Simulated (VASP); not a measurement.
Crystal: Ga2SiS.

```
Ga Si S
1.0
     4.00399    0.00000    0.00000
     0.00000    4.00399    0.00000
     0.00000    0.00000    5.26725
Ga Si S
2 1 1
Direct
  0.50000 0.50000 0.28026
  0.50000 0.50000 0.71974
  0.00000 0.00000 0.00000
  0.00000 0.00000 0.50000
```

The cell was generated, and may not be a known phase.

| Quantity | Value |
| --- | --- |
| Program | VASP 6.6.1 |
| Task | relaxation of cell and atoms |
| Functional | PBE |
| Potentials or basis | VASP PAW PBE potentials, release 64 (Ga_d, Si, S) |
| Cutoff | 500 eV |
| k mesh | 4 × 4 × 3 |
| Occupations | gaussian, width 0.15 eV |
| Spin | no spin polarisation |

At the start: pressure -2.4 GPa; volume 21.11 Å³/atom.

Q: Where does the relaxation end?

A: Over 7 steps the energy falls by 99.7 meV/atom and the volume is 18.68 Å³/atom (-11.5 %); space group P4/mmm (No. 123, to 0.1 Å) before and after.

The path:
```csv
step,energy change (eV),largest force (eV/Å),pressure (GPa),volume (Å³)
1,0.0000,2.2664,-2.36,84.44
2,-0.3247,0.3027,-3.16,80.68
3,-0.3453,0.0879,-3.08,79.70
4,-0.3464,0.1902,-3.02,79.43
5,-0.3947,0.2347,0.29,74.32
6,-0.3957,0.2250,-0.17,74.90
7,-0.3990,0.0351,-0.07,74.74
```

Final structure:
```cif
data_structure
_symmetry_space_group_name_H-M 'P 1'
_symmetry_Int_Tables_number 1
_cell_length_a 3.8048
_cell_length_b 3.8048
_cell_length_c 5.1626
_cell_angle_alpha 90.000
_cell_angle_beta 90.000
_cell_angle_gamma 90.000
_cell_volume 74.74
loop_
_atom_site_label
_atom_site_type_symbol
_atom_site_fract_x
_atom_site_fract_y
_atom_site_fract_z
_atom_site_occupancy
Ga1 Ga 0.50000 0.50000 0.25319 1
Ga2 Ga 0.50000 0.50000 0.74681 1
Si1 Si 0.00000 0.00000 0.00000 1
S1 S 0.00000 0.00000 0.50000 1
```

Caveat: the k points lie up to 0.41 Å⁻¹ apart in the final cell, too coarse for converged energies and pressures of a metal; the relaxation stopped at a loose force limit of 0.08 eV/Å, so its end isn't a converged minimum.

Timing: the PBE cell relaxation behind this (4 atoms in its input) took 88 s (wall time) on one MPI rank of Intel Xeon 8481C. Command: `mpirun -np 1 vasp_std > vasp.out`. The host was shared with other jobs, which can slow a run.
